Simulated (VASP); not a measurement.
# Ge (P6_3/mmc) in VASP: single point with LDA

Aim: the single point of Ge with LDA.

All numbers are computed with VASP 6.6.1; they aren't measurements. Logs are shortened: lines on timing, memory, paths and dates and some standing lists are left out, and cuts for length are marked.

## 1. The cell of the first run

The structure is hexagonal, space group P6_3/mmc (No. 194). The conventional cell has a = 4.197 Å, b = 4.197 Å, c = 5.986 Å, α = 90.00°, β = 90.00°, γ = 120.00°. Ge (site symmetry 3m) has 4 Ge at 2.24 to 2.54 Å within 3.0 Å.

This isn't the form of Ge at room conditions, which is diamond.

## 2. Single point, LDA

File INCAR:

```
PREC = Accurate
ENCUT = 520
EDIFF = 1E-6
ISMEAR = -1
SIGMA = 0.2
LREAL = False
LASPH = True
NELM = 60
ALGO = Normal
ISIF = 2
LWAVE = False
LCHARG = False
GGA = CA
NBANDS = 36
```

File KPOINTS:

```
regular mesh
0
Gamma
  10 10 6
```

File POSCAR:

```
Ge
1.0
    4.1974695000      0.0000000000      0.0000000000
   -2.0987295000      3.6351105000      0.0000000000
    0.0000000000      0.0000000000      5.9858321995
Ge
4
Direct
    0.6666666667      0.3333333333      0.0629000000
    0.3333333333      0.6666666667      0.5629000000
    0.6666666667      0.3333333333      0.4371000000
    0.3333333333      0.6666666667      0.9371000000
```

Potentials or basis: VASP PAW LDA potentials, release 64 (Ge_d).

Run with:

```console
> cat potpaw_LDA.64/Ge_d/POTCAR > POTCAR
> mpirun -np 1 vasp_std > vasp.out
```

OUTCAR:

```text
PREC = Accurate
   ENCUT = 520
   EDIFF = 1E-6
   ISMEAR = -1
   LREAL = False
   LASPH = True
   NELM = 60
   ISIF = 2
   GGA = CA

 ion  position               nearest neighbor table
   1  0.667  0.333  0.063-   3 2.24   4 2.54   4 2.54   4 2.54
   2  0.333  0.667  0.563-   4 2.24   3 2.54   3 2.54   3 2.54
   3  0.667  0.333  0.437-   1 2.24   2 2.54   2 2.54   2 2.54
   4  0.333  0.667  0.937-   2 2.24   1 2.54   1 2.54   1 2.54

  LATTYP: Found a hexagonal cell.
 ALAT       =     4.1974695000
 C/A-ratio  =     1.4260573423

  Lattice vectors:

 A1 = (   4.1974695000,   0.0000000000,   0.0000000000)
 A2 = (  -2.0987295000,   3.6351105000,   0.0000000000)
 A3 = (   0.0000000000,   0.0000000000,   5.9858321995)

Analysis of symmetry for initial positions (statically):
=====================================================================
 Subroutine PRICEL returns:
 Original cell was already a primitive cell.

 Routine SETGRP: Setting up the symmetry group for a
 hexagonal supercell.

 Subroutine GETGRP returns: Found 24 space group operations
 (whereof 12 operations were pure point group operations)
 out of a pool of 24 trial point group operations.

The static configuration has the point symmetry D_3d.
 The point group associated with its full space group is D_6h.

Analysis of symmetry for dynamics (positions and initial velocities):
=====================================================================
 Subroutine PRICEL returns:
 Original cell was already a primitive cell.

 Routine SETGRP: Setting up the symmetry group for a
 hexagonal supercell.

 Subroutine GETGRP returns: Found 24 space group operations
 (whereof 12 operations were pure point group operations)
 out of a pool of 24 trial point group operations.

The dynamic configuration has the point symmetry D_3d.
 The point group associated with its full space group is D_6h.

 Subroutine INISYM returns: Found 24 space group operations
 (whereof 12 operations are pure point group operations),
 and found     1 'primitive' translations

----------------------------------------------------------------------------------------

                                     Primitive cell

  volume of cell :      91.3334

  direct lattice vectors                    reciprocal lattice vectors
     4.197469500  0.000000000  0.000000000     0.238238777  0.137547056  0.000000000
    -2.098729500  3.635110500  0.000000000     0.000000000  0.275094801  0.000000000
     0.000000000  0.000000000  5.985832199     0.000000000  0.000000000  0.167061148

  length of vectors
     4.197469500  4.197462789  5.985832199     0.275094361  0.275094801  0.167061148

  position of ions in fractional coordinates (direct lattice)
     0.666666667  0.333333333  0.062900000
     0.333333333  0.666666667  0.562900000
     0.666666667  0.333333333  0.437100000
     0.333333333  0.666666667  0.937100000

  ion indices of the primitive-cell ions
   primitive index   ion index
                 1           1
                 2           2
                 3           3
                 4           4

----------------------------------------------------------------------------------------

 KPOINTS: regular mesh

Automatic generation of k-mesh.
 Grid dimensions read from file:
 generate k-points for:   10   10    6

 Generating k-lattice:

  Cartesian coordinates                     Fractional coordinates (reciprocal lattice)
     0.023823878  0.013754706  0.000000000     0.100000000  0.000000000  0.000000000
     0.000000000  0.027509480  0.000000000     0.000000000  0.100000000  0.000000000
     0.000000000  0.000000000  0.027843525     0.000000000  0.000000000  0.166666667

  Length of vectors
     0.027509436  0.027509480  0.027843525

  Shift w.r.t. Gamma in fractional coordinates (k-lattice)
     0.000000000  0.000000000  0.000000000

 Subroutine IBZKPT returns following result:
 ===========================================

 Found     56 irreducible k-points:

 Following reciprocal coordinates:
            Coordinates               Weight
  0.000000  0.000000  0.000000      1.000000
  0.100000 -0.000000  0.000000      6.000000
  0.200000 -0.000000  0.000000      6.000000
  0.300000  0.000000  0.000000      6.000000
  0.400000  0.000000  0.000000      6.000000
  0.500000  0.000000  0.000000      3.000000
[... 16 lines left out ...]
  0.300000  0.100000  0.166667     24.000000
  0.400000  0.100000  0.166667     24.000000
 [... further k-points ...]
   k-points           NKPTS =     56   k-points in BZ     NKDIM =     56   number of bands    NBANDS=     36
   number of dos      NEDOS =    301   number of ions     NIONS =      4
   total plane-waves  NPLWV =  49152
   dimension x,y,z NGX =    32 NGY =   32 NGZ =   48
   dimension x,y,z NGXF=    64 NGYF=   64 NGZF=   96
   ions per type =               4
   NGX,Y,Z   is equivalent  to a cutoff of  12.67, 12.67, 13.33 a.u.
   NGXF,Y,Z  is equivalent  to a cutoff of  25.35, 25.35, 26.66 a.u.
 SYSTEM =  unknown system
   PREC   = accura    normal or accurate (medium, high low for compatibility)
   ISTART =      0    job   : 0-new  1-cont  2-samecut
   ICHARG =      2    charge: 1-file 2-atom 10-const
   ISPIN  =      1    spin polarized calculation?
   LNONCOLLINEAR =      F non collinear calculations
   LSORBIT =      F    spin-orbit coupling
   LASPH  =      T    aspherical Exc in radial PAW
   ENCUT  =  520.0 eV  38.22 Ry    6.18 a.u.   7.80  7.80 11.13*2*pi/ulx,y,z
   NELM   =     60;   NELMIN=  2; NELMDL= -5     # of ELM steps
   EDIFF  = 0.1E-05   stopping-criterion for ELM
   LREAL  =      F    real-space projection
   EDIFFG = 0.1E-04   stopping-criterion for IOM
   NSW    =      0    number of steps for IOM
   IBRION =     -1    ionic relax: 0-MD 1-quasi-New 2-CG
   NFREE  =      0    steps in history (QN), initial steepest desc. (CG)
   ISIF   =      2    stress and relaxation
   ISYM   =      2    0-nonsym 1-usesym 2-fastsym
   POTIM  = 0.5000    time-step for ionic-motion
   TEBEG  =    0.0;   TEEND  =   0.0 temperature during run
   PSTRESS=    0.0 pullay stress
   NELECT =      56.0000    total number of electrons
   NUPDOWN=      -1.0000    fix difference up-down
   EMIN   =  10.00;   EMAX   =-10.00  energy-range for DOS
   EFERMI =   0.00;   METHOD = LEGACY
   ISMEAR =    -1;   SIGMA  =   0.20  broadening in eV -4-tet -1-fermi 0-gaus
   EFERMI_NEDOS =   21; number of points for ismear=-14 and -15
   IALGO  =     38    algorithm
   IMIX   =      4    mixing-type and parameters
     AMIX     =   0.40;   BMIX     =  1.00
     AMIX_MAG =   1.60;   BMIX_MAG =  1.00
  volume/ion in A,a.u.               =      22.83       154.09
  Fermi-wavevector in a.u.,A,eV,Ry     =   1.390788  2.628208 26.317631  1.934291
  Thomas-Fermi vector in A             =   2.514689
   LORBIT       =      0    0 simple, 1 ext, 2 COOP (PROOUT), +10 PAW based schemes
   GGA     = CA    functional components
   LHFCALC =     F    Hartree Fock is set to
   AEXX    =    0.0000 exact exchange contribution
   IVDW    =     0    specifies the selected vdW correction
   LEPSILON=     F    determine dielectric tensor
   LRPA    =     F    only Hartree local field effects (RPA)
 non-spin polarized calculation
  energy-cutoff  :      520.00
  volume of cell :       91.33
 maximum number of plane-waves:      2484
 NGX is ok and might be reduce to    32

 number of electron      55.9999986 magnetization

 Free energy of the ion-electron system (eV)
  ---------------------------------------------------
  ext. energy  EPLUGINS =         0.00000000
  ---------------------------------------------------
  free energy    TOTEN  =       -19.95907952 eV

  energy without entropy =      -19.85590598  energy(sigma->0) =      -19.90749275

 E-fermi :   4.4139     XC(G=0): -10.2322

 val. band max:        4.3952700576   @ k =   0.1000   0.1000   0.0000
 cond. band min:       4.4190357682   @ k =   0.0000   0.0000   0.0000
 fundamental gap:      0.0237657106
 Fermi energy:         4.4138673753

 k-point     1 :       0.0000    0.0000    0.0000
  band No.  band energies     occupation
      1     -20.4637      2.00000
      2     -20.4298      2.00000
      3     -20.3399      2.00000
      4     -20.3398      2.00000
      5     -20.3154      2.00000
      6     -20.3154      2.00000
[... 28 lines left out ...]
     35       9.6448      0.00000
     36      10.2385      0.00000

 k-point     2 :       0.1000   -0.0000    0.0000
  band No.  band energies     occupation
      1     -20.4644      2.00000
      2     -20.4342      2.00000
      3     -20.3419      2.00000
      4     -20.3351      2.00000
      5     -20.3122      2.00000
      6     -20.3102      2.00000
[... 28 lines left out ...]
     35       9.7685      0.00000
     36      10.3484      0.00000

 k-point     3 :       0.2000   -0.0000    0.0000
  band No.  band energies     occupation
      1     -20.4662      2.00000
      2     -20.4435      2.00000
      3     -20.3450      2.00000
      4     -20.3239      2.00000
      5     -20.3060      2.00000
      6     -20.2962      2.00000
[... 28 lines left out ...]
     35      10.2686      0.00000
     36      10.7034      0.00000

 k-point     4 :       0.3000    0.0000    0.0000
  band No.  band energies     occupation
      1     -20.4683      2.00000
      2     -20.4528      2.00000
      3     -20.3466      2.00000
      4     -20.3093      2.00000
      5     -20.3009      2.00000
      6     -20.2849      2.00000
[... 28 lines left out ...]
     35      11.4954      0.00000
     36      11.6455      0.00000

 k-point     5 :       0.4000    0.0000    0.0000
  band No.  band energies     occupation
      1     -20.4697      2.00000
      2     -20.4592      2.00000
      3     -20.3466      2.00000
      4     -20.2986      2.00000
      5     -20.2918      2.00000
      6     -20.2908      2.00000
[... 655 lines left out ...]
 k-point    22 :       0.2000    0.1000    0.1667
  band No.  band energies     occupation
      1     -20.4641      2.00000
      2     -20.4485      2.00000
      3     -20.3450      2.00000
      4     -20.3164      2.00000
      5     -20.3022      2.00000
      6     -20.2942      2.00000
[... 28 lines left out ...]
     35      10.9655      0.00000
     36      11.6152      0.00000

 k-point    23 :       0.3000    0.1000    0.1667
  band No.  band energies     occupation
      1     -20.4656      2.00000
      2     -20.4553      2.00000
      3     -20.3467      2.00000
      4     -20.3091      2.00000
      5     -20.2962      2.00000
      6     -20.2874      2.00000
[... 28 lines left out ...]
     35      11.3003      0.00000
     36      12.1274      0.00000

 k-point    24 :       0.4000    0.1000    0.1667
  band No.  band energies     occupation
      1     -20.4664      2.00000
      2     -20.4592      2.00000
      3     -20.3472      2.00000
      4     -20.3093      2.00000
      5     -20.2880      2.00000
      6     -20.2814      2.00000
[... 28 lines left out ...]
     35      11.8932      0.00000
     36      12.7780      0.00000

 [... further k-points ...]
[... 5 lines left out ...]
  --------------------------------------------------------------------------------------
  -------------------------------------------------------------------------------------
  Total       -4.8016667     -4.8016543     11.8997598     -0.0000069      0.0000000      0.0000000
  in kB      -84.2311811    -84.2309624    208.7464384     -0.0001217      0.0000000      0.0000000
  external PRESSURE =      13.4280983 kB  Pullay stress =       0.0000000 kB

 VOLUME and BASIS-vectors are now :
 -----------------------------------------------------------------------------
  energy-cutoff  :      520.00
  volume of cell :       91.33
      direct lattice vectors                 reciprocal lattice vectors
     4.197469500  0.000000000  0.000000000     0.238238777  0.137547056  0.000000000
    -2.098729500  3.635110500  0.000000000     0.000000000  0.275094801  0.000000000
     0.000000000  0.000000000  5.985832199     0.000000000  0.000000000  0.167061148

 POSITION                                       TOTAL-FORCE (eV/Angst)
 -----------------------------------------------------------------------------------
      2.09874      1.21170      0.37651         0.000000      0.000000     -2.125522
      0.00000      2.42341      3.36942        -0.000000      0.000000     -2.125522
      2.09874      1.21170      2.61641         0.000000     -0.000000      2.125522
      0.00000      2.42341      5.60932        -0.000000     -0.000000      2.125522
 -----------------------------------------------------------------------------------
    total drift:                                0.000000     -0.000000      0.000000

  FREE ENERGIE OF THE ION-ELECTRON SYSTEM (eV)
  ---------------------------------------------------
  free  energy   TOTEN  =       -19.9590795189 eV

  energy  without entropy=      -19.8559059758  energy(sigma->0) =      -19.90749275
```

Run time: 1.7 min. Hardware: 1 thread of Intel Xeon Platinum 8488C (Sapphire Rapids), shared host; peak memory 0.26 GiB.

Results:

```
Free energy            : -19.9591 eV
Pressure               : 1.3 GPa
Largest force          : 2.126 eV/Å
Band gap on the k mesh : zero (bands 28 and 29 overlap by 0.65 eV)
```

Forces on the atoms (eV/Å):
```
Ge   0.000  0.000 -2.126
Ge   0.000  0.000 -2.126
Ge   0.000  0.000  2.126
Ge   0.000  0.000  2.126
```

Levels at points of the mesh, in eV from the Fermi level:
```
           k point  band 24  band 25  band 26  band 27  band 28  band 29  band 30  band 31  band 32  band 33
(0.00, 0.00, 0.00)    -1.96    -1.96    -1.15    -0.09     0.01     0.54     0.54     1.67     1.67     4.93
(0.50, 0.00, 0.00)    -5.86    -4.53    -3.29    -2.82    -0.77     0.07     2.21     3.34     3.91     6.88
(0.00, 0.00, 0.50)    -4.36    -1.08    -1.08    -1.08    -1.08     0.26     0.26     3.21     3.21     3.21
(0.50, 0.00, 0.50)    -7.52    -2.36    -2.36    -1.81    -1.81     0.74     0.74     3.01     3.01     6.44
```

Caveat: the stress differs along the axes, from -8 to 21 GPa; semilocal functionals underestimate gaps, and a narrow one can read as zero; forces of over 1 eV/Å act on the atoms, so gaps and moduli don't describe the material at rest.

The gap in the log of VASP goes by the Fermi energy; the results here count the filled bands.